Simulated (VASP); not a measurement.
# Be7Br (Fm-3m) in VASP: further runs

Be7Br is run at these levels: PBE; tasks: single point, relaxation of cell and atoms.

Everything below comes from runs of VASP 6.6.1. Logs are shortened: lines on timing, memory, paths and dates and some standing lists are left out, and cuts for length are marked.

### Step 1. The cell of the first run

The structure is cubic, space group Fm-3m (No. 225). Conventional cell: a = 6.973 Å, b = 6.973 Å, c = 6.973 Å, α = 90.00°, β = 90.00°, γ = 90.00°. Within 3.3 Å of Be (site symmetry mmm) lie 10 Be at 2.47 Å and 2 Br at 2.47 Å. Be (site symmetry m-3m) has 12 Be at 2.47 Å within 3.3 Å. Within 3.3 Å of Br (site symmetry m-3m) lie 12 Be at 2.47 Å.

The cell was generated, and may not be a known phase.

### Step 2. Single point, PBE

INCAR

```
  ALGO = Normal
  EDIFF = 1E-6
  ENCUT = 520
  GGA = PE
  ISIF = 2
  ISMEAR = 0
  LASPH = True
  LCHARG = False
  LREAL = False
  LWAVE = False
  NBANDS = 20
  NELM = 60
  PREC = Accurate
  SIGMA = 0.1
```

KPOINTS

```
k-points
0
Gamma
  4 4 4
```

POSCAR

```
Be7Br
1.0
    0.0000000000      3.4865118746      3.4865118746
    3.4865118746      0.0000000000      3.4865118746
    3.4865118746      3.4865118746      0.0000000000
Be Br
7 1
Direct
    0.5000000000      0.0000000000      0.0000000000
    0.0000000000      0.5000000000      0.5000000000
    0.0000000000      0.5000000000      0.0000000000
    0.5000000000      0.0000000000      0.5000000000
    0.0000000000      0.0000000000      0.5000000000
    0.5000000000      0.5000000000      0.0000000000
    0.5000000000      0.5000000000      0.5000000000
    0.0000000000      0.0000000000      0.0000000000
```

Potentials or basis: VASP PAW PBE potentials, release 64 (Be, Br).

Command:

```
$ cat potpaw_PBE.64/Be/POTCAR potpaw_PBE.64/Br/POTCAR > POTCAR
$ mpirun -np 1 vasp_std > vasp.out
```

OUTCAR:

```text
EDIFF = 1E-6
   ENCUT = 520
   GGA = PE
   ISIF = 2
   ISMEAR = 0
   LASPH = True
   LREAL = False
   NELM = 60
   PREC = Accurate

 ion  position               nearest neighbor table
   1  0.500  0.000  0.000-   8 2.47   8 2.47
   2  0.000  0.500  0.500-   8 2.47   8 2.47
   3  0.000  0.500  0.000-   8 2.47   8 2.47
   4  0.500  0.000  0.500-   8 2.47   8 2.47
   5  0.000  0.000  0.500-   8 2.47   8 2.47
   6  0.500  0.500  0.000-   8 2.47   8 2.47
   7  0.500  0.500  0.500-
   8  0.000  0.000  0.000-   1 2.47   3 2.47   5 2.47   2 2.47   4 2.47   5 2.47   2 2.47   3 2.47
                             6 2.47   1 2.47   4 2.47   6 2.47

  LATTYP: Found a face centered cubic cell.
 ALAT       =     6.9730237492

  Lattice vectors:

 A1 = (   0.0000000000,   3.4865118746,   3.4865118746)
 A2 = (   3.4865118746,   0.0000000000,   3.4865118746)
 A3 = (   3.4865118746,   3.4865118746,   0.0000000000)

Analysis of symmetry for initial positions (statically):
=====================================================================
 Subroutine PRICEL returns:
 Original cell was already a primitive cell.

 Routine SETGRP: Setting up the symmetry group for a
 face centered cubic supercell.

 Subroutine GETGRP returns: Found 48 space group operations
 (whereof 48 operations were pure point group operations)
 out of a pool of 48 trial point group operations.

The static configuration has the point symmetry O_h .

Analysis of symmetry for dynamics (positions and initial velocities):
=====================================================================
 Subroutine PRICEL returns:
 Original cell was already a primitive cell.

 Routine SETGRP: Setting up the symmetry group for a
 face centered cubic supercell.

 Subroutine GETGRP returns: Found 48 space group operations
 (whereof 48 operations were pure point group operations)
 out of a pool of 48 trial point group operations.

The dynamic configuration has the point symmetry O_h .

 Subroutine INISYM returns: Found 48 space group operations
 (whereof 48 operations are pure point group operations),
 and found     1 'primitive' translations

----------------------------------------------------------------------------------------

[... 89 lines left out ...]
   EDIFFG = 0.1E-04   stopping-criterion for IOM
   NSW    =      0    number of steps for IOM
   IBRION =     -1    ionic relax: 0-MD 1-quasi-New 2-CG
   NFREE  =      0    steps in history (QN), initial steepest desc. (CG)
   ISIF   =      2    stress and relaxation
   ISYM   =      2    0-nonsym 1-usesym 2-fastsym
   POTIM  = 0.5000    time-step for ionic-motion
   TEBEG  =    0.0;   TEEND  =   0.0 temperature during run
   PSTRESS=    0.0 pullay stress
   NELECT =      21.0000    total number of electrons
   NUPDOWN=      -1.0000    fix difference up-down
   EMIN   =  10.00;   EMAX   =-10.00  energy-range for DOS
   EFERMI =   0.00;   METHOD = LEGACY
   ISMEAR =     0;   SIGMA  =   0.10  broadening in eV -4-tet -1-fermi 0-gaus
   EFERMI_NEDOS =   21; number of points for ismear=-14 and -15
   IALGO  =     38    algorithm
   IMIX   =      4    mixing-type and parameters
     AMIX     =   0.40;   BMIX     =  1.00
     AMIX_MAG =   1.60;   BMIX_MAG =  1.00
  volume/ion in A,a.u.               =      10.60        71.50
  Fermi-wavevector in a.u.,A,eV,Ry     =   1.028206  1.943028 14.384181  1.057207
  Thomas-Fermi vector in A             =   2.162190
   LORBIT       =      0    0 simple, 1 ext, 2 COOP (PROOUT), +10 PAW based schemes
   GGA     = PE    functional components
   LHFCALC =     F    Hartree Fock is set to
   AEXX    =    0.0000 exact exchange contribution
   IVDW    =     0    specifies the selected vdW correction
   LEPSILON=     F    determine dielectric tensor
   LRPA    =     F    only Hartree local field effects (RPA)
 non-spin polarized calculation
 Gauss-broadening in eV      SIGMA  =   0.10
  energy-cutoff  :      520.00
  volume of cell :       84.76
 maximum number of plane-waves:      2284
 NGX is ok and might be reduce to    40

 number of electron      20.9999999 magnetization

 Free energy of the ion-electron system (eV)
  ---------------------------------------------------
  ext. energy  EPLUGINS =         0.00000000
  ---------------------------------------------------
  free energy    TOTEN  =       -22.30161990 eV

  energy without entropy =      -22.28570263  energy(sigma->0) =      -22.29366126

 E-fermi :   6.8724     XC(G=0): -10.2741

 val. band max:        6.6725417415   @ k =  -0.2500   0.5000   0.2500
 cond. band min:       6.9600809631   @ k =  -0.2500   0.5000   0.2500
 fundamental gap:      0.2875392216
 Fermi energy:         6.8723909663

 k-point     1 :       0.0000    0.0000    0.0000
  band No.  band energies     occupation
      1     -12.5087      2.00000
      2      -1.8609      2.00000
      3      -1.8609      2.00000
      4      -1.8609      2.00000
      5      -1.2657      2.00000
      6       2.3953      2.00000
[... 173 lines left out ...]
     19      12.6422      0.00000
     20      12.6423      0.00000

------------------------ aborting loop because EDIFF is reached ----------------------------------------

  FORCE on cell =-STRESS in cart. coord.  units (eV):
  Direction    XX          YY          ZZ          XY          YZ          ZX
  --------------------------------------------------------------------------------------
  -------------------------------------------------------------------------------------
  Total       -0.0294438     -0.0294438     -0.0294438      0.0000000      0.0000000     -0.0000000
  in kB       -0.5565468     -0.5565468     -0.5565468      0.0000000      0.0000000     -0.0000000
  external PRESSURE =      -0.5565468 kB  Pullay stress =       0.0000000 kB

 VOLUME and BASIS-vectors are now :
 -----------------------------------------------------------------------------
  energy-cutoff  :      520.00
  volume of cell :       84.76
      direct lattice vectors                 reciprocal lattice vectors
     0.000000000  3.486511875  3.486511875    -0.143409808  0.143409808  0.143409808
     3.486511875  0.000000000  3.486511875     0.143409808 -0.143409808  0.143409808
     3.486511875  3.486511875  0.000000000     0.143409808  0.143409808 -0.143409808

 POSITION                                       TOTAL-FORCE (eV/Angst)
 -----------------------------------------------------------------------------------
      0.00000      1.74326      1.74326         0.000000      0.000000      0.000000
      3.48651      1.74326      1.74326         0.000000      0.000000     -0.000000
      1.74326      0.00000      1.74326         0.000000      0.000000     -0.000000
      1.74326      3.48651      1.74326        -0.000000     -0.000000      0.000000
      1.74326      1.74326      0.00000         0.000000     -0.000000      0.000000
      1.74326      1.74326      3.48651         0.000000      0.000000      0.000000
      3.48651      3.48651      3.48651        -0.000000     -0.000000     -0.000000
      0.00000      0.00000      0.00000         0.000000     -0.000000      0.000000
 -----------------------------------------------------------------------------------
    total drift:                                0.000000     -0.000000     -0.000000

  FREE ENERGIE OF THE ION-ELECTRON SYSTEM (eV)
  ---------------------------------------------------
  free  energy   TOTEN  =       -22.3016198991 eV

  energy  without entropy=      -22.2857026308  energy(sigma->0) =      -22.29366126
```

OSZICAR:

```text
N       E                     dE             d eps       ncg     rms          rms(c)
DAV:   1     0.359760789515E+02    0.35976E+02   -0.80423E+03   320   0.867E+02
DAV:   2    -0.196716454517E+02   -0.55648E+02   -0.53613E+02   412   0.150E+02
DAV:   3    -0.236218969066E+02   -0.39503E+01   -0.38636E+01   444   0.334E+01
DAV:   4    -0.236843725576E+02   -0.62476E-01   -0.62258E-01   392   0.418E+00
DAV:   5    -0.236848583857E+02   -0.48583E-03   -0.48575E-03   416   0.428E-01    0.202E+01
DAV:   6    -0.223701068641E+02    0.13148E+01   -0.21986E+00   408   0.757E+00    0.166E+01
DAV:   7    -0.223231752994E+02    0.46932E-01   -0.10392E+00   400   0.463E+00    0.126E+01
DAV:   8    -0.223966777169E+02   -0.73502E-01   -0.43206E-01   348   0.366E+00    0.224E+01
DAV:   9    -0.222987543932E+02    0.97923E-01   -0.14779E-01   356   0.246E+00    0.363E-01
DAV:  10    -0.223019331603E+02   -0.31788E-02   -0.33800E-02   388   0.905E-01    0.100E+00
DAV:  11    -0.223017154092E+02    0.21775E-03   -0.27365E-04   388   0.120E-01    0.723E-01
DAV:  12    -0.223016217388E+02    0.93670E-04   -0.57779E-04   380   0.119E-01    0.110E-01
DAV:  13    -0.223016239009E+02   -0.21621E-05   -0.50366E-05   376   0.414E-02    0.121E-01
DAV:  14    -0.223016200587E+02    0.38422E-05   -0.58694E-06   372   0.122E-02    0.349E-02
DAV:  15    -0.223016198991E+02    0.15959E-06   -0.10639E-06   232   0.563E-03
   1 F= -.22301620E+02 E0= -.22293661E+02  d E =-.159173E-01
```

stdout:

```text
POSCAR found type information on POSCAR BeBr
 POSCAR found :  2 types and       8 ions
 scaLAPACK will be used
 LDA part: xc-table for (Slater+PW92), standard interpolation
 POSCAR, INCAR and KPOINTS ok, starting setup
 FFT: planning ... GRIDC
 FFT: planning ... GRID_SOFT
 FFT: planning ... GRID
 WAVECAR not read
 entering main loop
```

Wall time 33 s (1 thread of Intel Xeon Platinum 8259CL at 2.50GHz (Skylake/Cascade Lake), shared host); peak memory 0.23 GiB.

Results:

- Free energy: -22.3016 eV
- Pressure: -0.1 GPa
- Band gap on the k mesh: zero (an odd number of electrons rules out a gap without spin polarisation)

Levels at points of the mesh, in eV from the Fermi level:
| k point | band 8 | band 9 | band 10 | band 11 | band 12 | band 13 | band 14 | band 15 |
| --- | --- | --- | --- | --- | --- | --- | --- | --- |
| (0.00, 0.00, 0.00) | -2.97 | -2.97 | -1.69 | -1.69 | -1.69 | 1.27 | 1.27 | 1.68 |
| (0.50, 0.00, 0.00) | -4.00 | -3.13 | -1.48 | 0.41 | 0.41 | 1.08 | 1.08 | 3.94 |
| (0.50, 0.50, 0.00) | -1.90 | -1.90 | -0.73 | -0.21 | -0.21 | 1.21 | 2.76 | 2.76 |

Caveat: the k points lie up to 0.39 Å⁻¹ apart, too coarse for converged energies and pressures of a metal.

### Step 3. Relaxation of cell and atoms, PBE

This run uses another cell than the first one, of 12.89 Å³/atom.

INCAR

```
SYSTEM = Be7Br
ALGO = Normal
EDIFF = 1E-7
EDIFFG = -0.04
ENCUT = 600
GGA = PE
IBRION = 2
ISIF = 3
ISMEAR = 0
LASPH = .TRUE.
LCHARG = .FALSE.
LREAL = .FALSE.
LWAVE = .FALSE.
NELM = 100
NSW = 90
PREC = Accurate
SIGMA = 0.1
```

KPOINTS

```
k-points
0
G
  4 4 4
  0 0 0
```

POSCAR, as its differences from that of step 2:

```diff
@@ -2,5 +2,5 @@
 1.0
-    0.0000000000      3.4865118746      3.4865118746
-    3.4865118746      0.0000000000      3.4865118746
-    3.4865118746      3.4865118746      0.0000000000
+    0.0000000000      3.7215540700      3.7215540700
+    3.7215540700      0.0000000000      3.7215540700
+    3.7215540700      3.7215540700      0.0000000000
 Be Br
```

Potentials or basis: VASP PAW PBE potentials, release 64 (Be, Br).

Command:

```
$ cat potpaw_PBE.64/Be/POTCAR potpaw_PBE.64/Br/POTCAR > POTCAR
$ mpirun -np 1 vasp_std > vasp.out
```

It took 81 s on 1 thread of Intel Xeon Platinum 8259CL at 2.50GHz (Skylake/Cascade Lake), shared host; peak memory 0.26 GiB.

Results (log left out):

| Property | Result |
| --- | --- |
| Free energy | -22.3020 eV |
| Relaxed volume | 10.65 Å³/atom |
| Relaxed cell | a = 4.939 Å, b = 4.939 Å, c = 4.939 Å, α = 60.00°, β = 60.00°, γ = 60.00° |
| Space group after relaxing (to 0.1 Å) | Fm-3m (No. 225) |
| Energy gained by relaxing | 100.4 meV/atom |
| Ionic steps | 3 |
| Pressure after relaxing | -0.5 GPa |
| Band gap on the k mesh | zero (an odd number of electrons rules out a gap without spin polarisation) |

The path:
| step | energy change (eV) | largest force (eV/Å) | pressure (GPa) | volume (Å³) |
| --- | --- | --- | --- | --- |
| 1 | 0.0000 | 0.0000 | -11.99 | 103.09 |
| 2 | -0.7398 | 0.0000 | -4.26 | 89.35 |
| 3 | -0.8034 | 0.0000 | -0.48 | 85.19 |

Final structure:
```yaml
crystal:
  lattice:
    - [0.00000, 3.49233, 3.49233]
    - [3.49233, 0.00000, 3.49233]
    - [3.49233, 3.49233, 0.00000]
  atoms:
    - { symbol: Be, position: [0.50000, 0.00000, 0.00000] }
    - { symbol: Be, position: [0.00000, 0.50000, 0.50000] }
    - { symbol: Be, position: [0.00000, 0.50000, 0.00000] }
    - { symbol: Be, position: [0.50000, 0.00000, 0.50000] }
    - { symbol: Be, position: [0.00000, 0.00000, 0.50000] }
    - { symbol: Be, position: [0.50000, 0.50000, 0.00000] }
    - { symbol: Be, position: [0.50000, 0.50000, 0.50000] }
    - { symbol: Br, position: [0.00000, 0.00000, 0.00000] }
```

Levels at points of the mesh, in eV from the Fermi level:
| k point | band 9 | band 10 | band 11 | band 12 | band 13 | band 14 |
| --- | --- | --- | --- | --- | --- | --- |
| (0.00, 0.00, 0.00) | -2.96 | -1.69 | -1.69 | -1.69 | 1.26 | 1.26 |
| (0.50, 0.00, 0.00) | -3.13 | -1.48 | 0.41 | 0.41 | 1.07 | 1.07 |
| (0.50, 0.50, 0.00) | -1.90 | -0.75 | -0.20 | -0.20 | 1.22 | 2.75 |

Caveat: the k points lie up to 0.39 Å⁻¹ apart in the final cell, too coarse for converged energies and pressures of a metal; the volume moved by over 15 % at a fixed basis, so the end points are rough.

The gap in the log of VASP goes by the Fermi energy; the results here count the filled bands.